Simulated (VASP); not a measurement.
# MnB5 (P6/mmm) in VASP: a series of runs

Runs on MnB5. Level: PBE. Tasks: single point.

All numbers are computed with VASP 6.6.1; they aren't measurements. Logs are shortened: lines on timing, memory, paths and dates and some standing lists are left out, and cuts for length are marked.

### Step 1. The cell of the first run

It takes space group P6/mmm (No. 191, hexagonal). Conventional cell: a = 3.436 Å, b = 3.436 Å, c = 7.023 Å, α = 90.00°, β = 90.00°, γ = 120.00°. Mn (site symmetry 6/mmm) has 8 B at 1.90 to 1.98 Å within 2.5 Å. B (site symmetry -6m2) has 3 Mn at 1.98 Å and 3 B at 1.98 Å within 2.6 Å. Within 2.1 Å of B (site symmetry 6mm) lie 1 B at 1.61 Å and 1 Mn at 1.90 Å. Within 2.1 Å of B (site symmetry 6/mmm) lie 2 B at 1.61 Å.

The cell was generated, and may not be a known phase.

### Step 2. Single point, PBE, collinear spin, ferromagnetic start

Input file INCAR:

```
SYSTEM = MnB5
  PREC = Accurate
  ENCUT = 500
  EDIFF = 1E-6
  ISMEAR = 0
  SIGMA = 0.2
  LREAL = .FALSE.
  LASPH = .TRUE.
  NELM = 200
  ALGO = Normal
  ISIF = 2
  LWAVE = .FALSE.
  LCHARG = .FALSE.
  ISPIN = 2
  MAGMOM = 4 0 0 0 0 0
  LORBIT = 11
  LMAXMIX = 4
  GGA = PE
  NBANDS = 27
  GGA_COMPAT = .FALSE.
```

Input file KPOINTS:

```
Automatic mesh
0
G
  6 6 3
  0 0 0
```

Input file POSCAR:

```
MnB5
1.0
    3.4355720536     -0.0000000030      0.0000000000
   -1.7177860242      2.9752926765      0.0000000000
    0.0000000000      0.0000000000      7.0230820385
Mn B
1 5
Direct
    0.0000000000      0.0000000000      0.0000000000
    0.3333333333      0.6666666667      0.0000000000
    0.6666666667      0.3333333333      0.0000000000
    0.0000000000      0.0000000000      0.2709601537
    0.0000000000      0.0000000000      0.7290398463
    0.0000000000      0.0000000000      0.5000000000
```

Potentials or basis: VASP PAW PBE potentials, release 64 (Mn_pv, B).

Started as:

```console
$ cat potpaw_PBE.64/Mn_pv/POTCAR potpaw_PBE.64/B/POTCAR > POTCAR
$ mpirun -np 1 vasp_std > vasp.out
```

OUTCAR:

```text
SYSTEM = MnB5
   PREC = Accurate
   ENCUT = 500
   EDIFF = 1E-6
   ISMEAR = 0
   LREAL = .FALSE.
   LASPH = .TRUE.
   NELM = 200
   ISIF = 2
   ISPIN = 2
   LORBIT = 11
   GGA = PE

 ion  position               nearest neighbor table
   1  0.000  0.000  0.000-   4 1.90   5 1.90   2 1.98   3 1.98   3 1.98   2 1.98   3 1.98   2 1.98

   2  0.333  0.667  0.000-   1 1.98   3 1.98   3 1.98   1 1.98   1 1.98   3 1.98
   3  0.667  0.333  0.000-   1 1.98   2 1.98   2 1.98   1 1.98   1 1.98   2 1.98
   4  0.000  0.000  0.271-   6 1.61   1 1.90
   5  0.000  0.000  0.729-   6 1.61   1 1.90
   6  0.000  0.000  0.500-   4 1.61   5 1.61

  LATTYP: Found a hexagonal cell.
 ALAT       =     3.4355720536
 C/A-ratio  =     2.0442249293

  Lattice vectors:

 A1 = (   3.4355720536,  -0.0000000030,   0.0000000000)
 A2 = (  -1.7177860242,   2.9752926765,   0.0000000000)
 A3 = (   0.0000000000,   0.0000000000,   7.0230820385)

Analysis of symmetry for initial positions (statically):
=====================================================================
 Subroutine PRICEL returns:
 Original cell was already a primitive cell.

 Routine SETGRP: Setting up the symmetry group for a
 hexagonal supercell.

 Subroutine GETGRP returns: Found 24 space group operations
 (whereof 24 operations were pure point group operations)
 out of a pool of 24 trial point group operations.

The static configuration has the point symmetry D_6h.

Analysis of symmetry for dynamics (positions and initial velocities):
=====================================================================
 Subroutine PRICEL returns:
 Original cell was already a primitive cell.

 Routine SETGRP: Setting up the symmetry group for a
 hexagonal supercell.

 Subroutine GETGRP returns: Found 24 space group operations
 (whereof 24 operations were pure point group operations)
 out of a pool of 24 trial point group operations.

The dynamic configuration has the point symmetry D_6h.

Analysis of structural, dynamic, and magnetic symmetry:
=====================================================================
 Subroutine PRICEL returns:
 Original cell was already a primitive cell.

 Routine SETGRP: Setting up the symmetry group for a
 hexagonal supercell.

 Subroutine GETGRP returns: Found 24 space group operations
 (whereof 24 operations were pure point group operations)
 out of a pool of 24 trial point group operations.

The overall configuration has the point symmetry D_6h.

 Subroutine INISYM returns: Found 24 space group operations
 (whereof 24 operations are pure point group operations),
 and found     1 'primitive' translations

----------------------------------------------------------------------------------------

                                     Primitive cell

  volume of cell :      71.7888

  direct lattice vectors                    reciprocal lattice vectors
     3.435572054 -0.000000003  0.000000000     0.291072341  0.168050694  0.000000000
    -1.717786024  2.975292677  0.000000000     0.000000000  0.336101389  0.000000000
     0.000000000  0.000000000  7.023082039     0.000000000  0.000000000  0.142387629

  length of vectors
     3.435572054  3.435572054  7.023082039     0.336101389  0.336101389  0.142387629

  position of ions in fractional coordinates (direct lattice)
     0.000000000  0.000000000  0.000000000
     0.333333333  0.666666667  0.000000000
     0.666666667  0.333333333  0.000000000
     0.000000000  0.000000000  0.270960154
     0.000000000  0.000000000  0.729039846
     0.000000000  0.000000000  0.500000000

  ion indices of the primitive-cell ions
   primitive index   ion index
                 1           1
                 2           2
                 3           3
                 4           4
                 5           5
                 6           6

----------------------------------------------------------------------------------------

 KPOINTS: Automatic mesh

Automatic generation of k-mesh.
 Grid dimensions read from file:
 generate k-points for:    6    6    3

 Generating k-lattice:

  Cartesian coordinates                     Fractional coordinates (reciprocal lattice)
     0.048512057  0.028008449  0.000000000     0.166666667  0.000000000  0.000000000
     0.000000000  0.056016898  0.000000000     0.000000000  0.166666667  0.000000000
     0.000000000  0.000000000  0.047462543     0.000000000  0.000000000  0.333333333

  Length of vectors
     0.056016898  0.056016898  0.047462543

  Shift w.r.t. Gamma in fractional coordinates (k-lattice)
     0.000000000  0.000000000  0.000000000

 Subroutine IBZKPT returns following result:
 ===========================================

 Found     14 irreducible k-points:

 Following reciprocal coordinates:
            Coordinates               Weight
  0.000000  0.000000  0.000000      1.000000
  0.166667  0.000000  0.000000      6.000000
  0.333333  0.000000  0.000000      6.000000
  0.500000 -0.000000  0.000000      3.000000
  0.166667  0.166667  0.000000      6.000000
  0.333333  0.166667  0.000000     12.000000
  0.333333  0.333333  0.000000      2.000000
  0.000000  0.000000  0.333333      2.000000
  0.166667  0.000000  0.333333     12.000000
  0.333333  0.000000  0.333333     12.000000
  0.500000 -0.000000  0.333333      6.000000
  0.166667  0.166667  0.333333     12.000000
  0.333333  0.166667  0.333333     24.000000
  0.333333  0.333333  0.333333      4.000000
   k-points           NKPTS =     14   k-points in BZ     NKDIM =     14   number of bands    NBANDS=     27
   number of dos      NEDOS =    301   number of ions     NIONS =      6
   total plane-waves  NPLWV =  42336
   dimension x,y,z NGX =    28 NGY =   28 NGZ =   54
   dimension x,y,z NGXF=    56 NGYF=   56 NGZF=  108
   ions per type =               1   5
   NGX,Y,Z   is equivalent  to a cutoff of  13.55, 13.55, 12.78 a.u.
   NGXF,Y,Z  is equivalent  to a cutoff of  27.10, 27.10, 25.57 a.u.
 SYSTEM =  MnB5
   PREC   = accura    normal or accurate (medium, high low for compatibility)
   ISTART =      0    job   : 0-new  1-cont  2-samecut
   ICHARG =      2    charge: 1-file 2-atom 10-const
   ISPIN  =      2    spin polarized calculation?
   LNONCOLLINEAR =      F non collinear calculations
   LSORBIT =      F    spin-orbit coupling
   LASPH  =      T    aspherical Exc in radial PAW
   ENCUT  =  500.0 eV  36.75 Ry    6.06 a.u.   6.26  6.26 12.80*2*pi/ulx,y,z
   NELM   =    200;   NELMIN=  2; NELMDL= -5     # of ELM steps
   EDIFF  = 0.1E-05   stopping-criterion for ELM
   LREAL  =      F    real-space projection
   EDIFFG = 0.1E-04   stopping-criterion for IOM
   NSW    =      0    number of steps for IOM
   IBRION =     -1    ionic relax: 0-MD 1-quasi-New 2-CG
   NFREE  =      0    steps in history (QN), initial steepest desc. (CG)
   ISIF   =      2    stress and relaxation
   ISYM   =      2    0-nonsym 1-usesym 2-fastsym
   POTIM  = 0.5000    time-step for ionic-motion
   TEBEG  =    0.0;   TEEND  =   0.0 temperature during run
   PSTRESS=    0.0 pullay stress
   NELECT =      28.0000    total number of electrons
   NUPDOWN=      -1.0000    fix difference up-down
   EMIN   =  10.00;   EMAX   =-10.00  energy-range for DOS
   EFERMI =   0.00;   METHOD = LEGACY
   ISMEAR =     0;   SIGMA  =   0.20  broadening in eV -4-tet -1-fermi 0-gaus
   EFERMI_NEDOS =   21; number of points for ismear=-14 and -15
   IALGO  =     38    algorithm
   IMIX   =      4    mixing-type and parameters
     AMIX     =   0.40;   BMIX     =  1.00
     AMIX_MAG =   1.60;   BMIX_MAG =  1.00
  volume/ion in A,a.u.               =      11.96        80.74
  Fermi-wavevector in a.u.,A,eV,Ry     =   1.196122  2.260342 19.465950  1.430707
  Thomas-Fermi vector in A             =   2.332070
   LORBIT       =     11    0 simple, 1 ext, 2 COOP (PROOUT), +10 PAW based schemes
   GGA     = PE    functional components
   LHFCALC =     F    Hartree Fock is set to
   AEXX    =    0.0000 exact exchange contribution
   IVDW    =     0    specifies the selected vdW correction
   LEPSILON=     F    determine dielectric tensor
   LRPA    =     F    only Hartree local field effects (RPA)
 spin polarized calculation
 Gauss-broadening in eV      SIGMA  =   0.20
  energy-cutoff  :      500.00
  volume of cell :       71.79
 maximum number of plane-waves:      1838
 NGX is ok and might be reduce to    28

 number of electron      27.9999998 magnetization       0.0037712

 number of electron      27.9999998 magnetization      -0.0005789

 Free energy of the ion-electron system (eV)
  ---------------------------------------------------
  ext. energy  EPLUGINS =         0.00000000
  ---------------------------------------------------
  free energy    TOTEN  =       -36.22590192 eV

  energy without entropy =      -36.19321616  energy(sigma->0) =      -36.20955904

 E-fermi :   2.9047     XC(G=0):  -9.9712

 val. band max:        2.7118056501   @ k =   0.3333   0.0000   0.3333
 cond. band min:       2.9284336451   @ k =   0.3333   0.0000   0.0000
 fundamental gap:      0.2166279950
 Fermi energy:         2.9047215357

 spin component 1

 k-point     1 :       0.0000    0.0000    0.0000
  band No.  band energies     occupation
      1     -44.2575      1.00000
      2     -44.2575      1.00000
      3     -44.2280      1.00000
      4      -8.6909      1.00000
      5      -5.7325      1.00000
      6      -4.4924      1.00000
[... 18 lines left out ...]
     25      10.7510      0.00000
     26      11.9024      0.00000

 k-point     2 :       0.1667    0.0000    0.0000
  band No.  band energies     occupation
      1     -44.2643      1.00000
      2     -44.2599      1.00000
      3     -44.2273      1.00000
      4      -8.2787      1.00000
      5      -5.4730      1.00000
      6      -4.2049      1.00000
[... 18 lines left out ...]
     25      11.7443      0.00000
[... 318 lines left out ...]
     25      13.1211      0.00000
     26      13.2337      0.00000

 k-point    14 :       0.3333    0.3333    0.3333
  band No.  band energies     occupation
      1     -44.2782      1.00000
      2     -44.2782      1.00000
      3     -44.2246      1.00000
      4      -4.5329      1.00000
      5      -4.5259      1.00000
      6      -4.5259      1.00000
[... 18 lines left out ...]
     25      12.5381      0.00000
     26      14.2089      0.00000
 Fermi energy:         2.9047215357

 spin component 2

 k-point     1 :       0.0000    0.0000    0.0000
  band No.  band energies     occupation
      1     -44.2577      1.00000
      2     -44.2577      1.00000
      3     -44.2281      1.00000
      4      -8.6909      1.00000
      5      -5.7329      1.00000
      6      -4.4924      1.00000
[... 18 lines left out ...]
     25      10.7501      0.00000
     26      11.9022      0.00000

 k-point     2 :       0.1667    0.0000    0.0000
  band No.  band energies     occupation
      1     -44.2645      1.00000
      2     -44.2601      1.00000
      3     -44.2274      1.00000
      4      -8.2786      1.00000
      5      -5.4733      1.00000
      6      -4.2050      1.00000
[... 18 lines left out ...]
     25      11.7438      0.00000
[... 318 lines left out ...]
     25      13.1210      0.00000
     26      13.2329      0.00000

 k-point    14 :       0.3333    0.3333    0.3333
  band No.  band energies     occupation
      1     -44.2784      1.00000
      2     -44.2784      1.00000
      3     -44.2248      1.00000
      4      -4.5331      1.00000
      5      -4.5259      1.00000
      6      -4.5259      1.00000
[... 18 lines left out ...]
     25      12.5381      0.00000
     26      14.2086      0.00000
 [bands above 26 left out]

------------------------ aborting loop because EDIFF is reached ----------------------------------------

  FORCE on cell =-STRESS in cart. coord.  units (eV):
  Direction    XX          YY          ZZ          XY          YZ          ZX
  --------------------------------------------------------------------------------------
  -------------------------------------------------------------------------------------
  Total        0.0101327      0.0101327     -0.0321891      0.0000000     -0.0000000     -0.0000000
  in kB        0.2261404      0.2261404     -0.7183939      0.0000000     -0.0000000     -0.0000000
  external PRESSURE =      -0.0887044 kB  Pullay stress =       0.0000000 kB

 VOLUME and BASIS-vectors are now :
 -----------------------------------------------------------------------------
  energy-cutoff  :      500.00
  volume of cell :       71.79
      direct lattice vectors                 reciprocal lattice vectors
     3.435572054 -0.000000003  0.000000000     0.291072341  0.168050694  0.000000000
    -1.717786024  2.975292677  0.000000000     0.000000000  0.336101389  0.000000000
     0.000000000  0.000000000  7.023082039     0.000000000  0.000000000  0.142387629

 POSITION                                       TOTAL-FORCE (eV/Angst)
 -----------------------------------------------------------------------------------
      0.00000      0.00000      0.00000        -0.000000     -0.000000      0.000000
      0.00000      1.98353      0.00000         0.000000     -0.000000      0.000000
      1.71779      0.99176      0.00000        -0.000000      0.000000     -0.000000
      0.00000      0.00000      1.90298        -0.000000     -0.000000      0.003877
      0.00000      0.00000      5.12011        -0.000000      0.000000     -0.003877
      0.00000      0.00000      3.51154        -0.000000     -0.000000      0.000000
 -----------------------------------------------------------------------------------
    total drift:                               -0.000000      0.000000      0.000000

  FREE ENERGIE OF THE ION-ELECTRON SYSTEM (eV)
  ---------------------------------------------------
  free  energy   TOTEN  =       -36.2259019164 eV

  energy  without entropy=      -36.1932161568  energy(sigma->0) =      -36.20955904

 total charge

# of ion       s       p       d       tot
------------------------------------------
    1        0.502   6.641   5.610  12.754
    2        0.692   1.047   0.000   1.739
    3        0.692   1.047   0.000   1.739
    4        0.793   0.950   0.000   1.743
    5        0.793   0.950   0.000   1.743
    6        0.785   1.037   0.000   1.822
--------------------------------------------------
tot          4.258  11.671   5.610  21.539

 magnetization (x)

# of ion       s       p       d       tot
------------------------------------------
    1        0.000  -0.000  -0.000  -0.000
    2        0.000   0.000   0.000   0.000
    3        0.000   0.000   0.000   0.000
    4        0.000  -0.000   0.000  -0.000
    5        0.000  -0.000   0.000  -0.000
    6       -0.000  -0.000   0.000  -0.000
--------------------------------------------------
tot         -0.000  -0.000  -0.000  -0.000
```

Run time: 68 s. Hardware: 1 thread of Intel Xeon 8481C, shared host; peak memory 0.23 GiB.

Results:

```yaml
Free_energy: -36.2259 eV
Pressure: 0.0 GPa
Largest_force: 0.004 eV/Å
Band_gap_on_the_k_mesh: zero (filled and empty bands overlap)
Net_moment: 0.00 μB per cell
Valence_electrons_inside_the_program's_atomic_spheres: Mn 12.75; B 1.74, 1.82 (each value once)
```

Forces in eV/Å, atoms in the order of the input:
```
Mn   0.000  0.000  0.000
B    0.000  0.000  0.000
B    0.000  0.000  0.000
B    0.000  0.000  0.004
B    0.000  0.000 -0.004
B    0.000  0.000  0.000
```

Stress tensor (GPa, compression positive):
```
 0.02  0.00  0.00
 0.00  0.02  0.00
 0.00  0.00 -0.07
```

Levels at points of the mesh, in eV from the Fermi level:
Spin up:
| k point | band 12 | band 13 | band 14 | band 15 | band 16 | band 17 |
| --- | --- | --- | --- | --- | --- | --- |
| (0.00, 0.00, 0.00) | -0.54 | 1.31 | 1.31 | 4.18 | 4.34 | 4.56 |
| (0.50, 0.00, 0.00) | -1.28 | -1.00 | -0.93 | -0.90 | 1.00 | 2.16 |
Spin down:
```tsv
k point	band 11	band 12	band 13	band 14	band 15	band 16	band 17	band 18
(0.00, 0.00, 0.00)	-0.54	-0.54	1.31	1.31	4.18	4.34	4.56	4.56
(0.50, 0.00, 0.00)	-2.05	-1.28	-1.00	-0.93	-0.90	1.00	2.16	3.91
```

Caveat: the moments typed at the start vanished in this run.

(Continued in part 2 of 2.)

The gap in the log of VASP goes by the Fermi energy; the results here count the filled bands.